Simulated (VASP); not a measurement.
Wanted: the native input for a VASP 6.6.1 run.

- Task: relaxation of cell and atoms
- Functional: PBE
- Potentials or basis: VASP PAW PBE potentials, release 64 (Si, Sn_d)
- Cutoff: 500 eV
- k mesh: 4 × 4 × 3
- Occupations: gaussian, width 0.2 eV
- Spin: no spin polarisation
- Dipole correction: no
- Further INCAR settings: ALGO = Normal; EDIFF = 1e-07; IBRION = 2; EDIFFG = -0.08; NSW = 36; ISIF = 3

The structure of Si3Sn2 lies in POSCAR:

```
Si3Sn2
1.0
    4.4212026800      0.0000000000      0.0000000000
   -2.2106013400      3.8288738400      0.0000000000
    0.0000000000      0.0000000000      5.4838129900
Si Sn
3 2
Direct
    0.6666666700      0.3333333300      0.2422697800
    0.6666666700      0.3333333300      0.7577302200
    0.0000000000      0.0000000000      0.5000000000
    0.0000000000      0.0000000000      0.0000000000
    0.3333333300      0.6666666700      0.5000000000
```

The cell was generated, and may not be a known phase.

One way to write it, as run:

INCAR

```
SYSTEM = Si3Sn2
PREC = Accurate
ENCUT = 500
EDIFF = 1E-7
ISMEAR = 0
SIGMA = 0.2
LREAL = .False.
LASPH = .True.
NELM = 120
ALGO = Normal
ISIF = 3
LWAVE = .False.
LCHARG = .False.
GGA = PE
IBRION = 2
NSW = 36
EDIFFG = -0.08
GGA_COMPAT = .False.
NELMIN = 4
```

KPOINTS

```
Automatic mesh
0
Gamma
  4 4 3
  0 0 0
```

Potentials or basis: VASP PAW PBE potentials, release 64 (Si, Sn_d).

Launch:

```bash
$ cat potpaw_PBE.64/Si/POTCAR potpaw_PBE.64/Sn_d/POTCAR > POTCAR
$ mpirun -np 1 vasp_std > vasp.out
```

It gave:

| Quantity | Value |
| --- | --- |
| Relaxed volume | 21.87 Å³/atom |
| Relaxed cell | a = 4.825 Å, b = 4.825 Å, c = 5.423 Å, α = 90.00°, β = 90.00°, γ = 120.00° |
| Space group after relaxing (to 0.1 Å) | P-6m2 (No. 187) |
| Energy gained by relaxing | 200.9 meV/atom |
| Ionic steps | 10 |
| Pressure after relaxing | 0.4 GPa |
| Largest force after relaxing | 0.060 eV/Å |
| Band gap on the k mesh | zero (bands 20 and 21 overlap by 1.09 eV) |

Caveat: the k points lie up to 0.39 Å⁻¹ apart in the final cell, too coarse for converged energies and pressures of a metal; the volume moved by over 15 % at a fixed basis, so the end points are rough; spin-orbit coupling is left out, which moves the levels of the heavy elements; the relaxation stopped at a loose force limit of 0.08 eV/Å, so its end isn't a converged minimum.

It took 120 s on 1 thread of Intel Xeon 8481C, with other jobs on the host, peak memory 0.2 GiB.
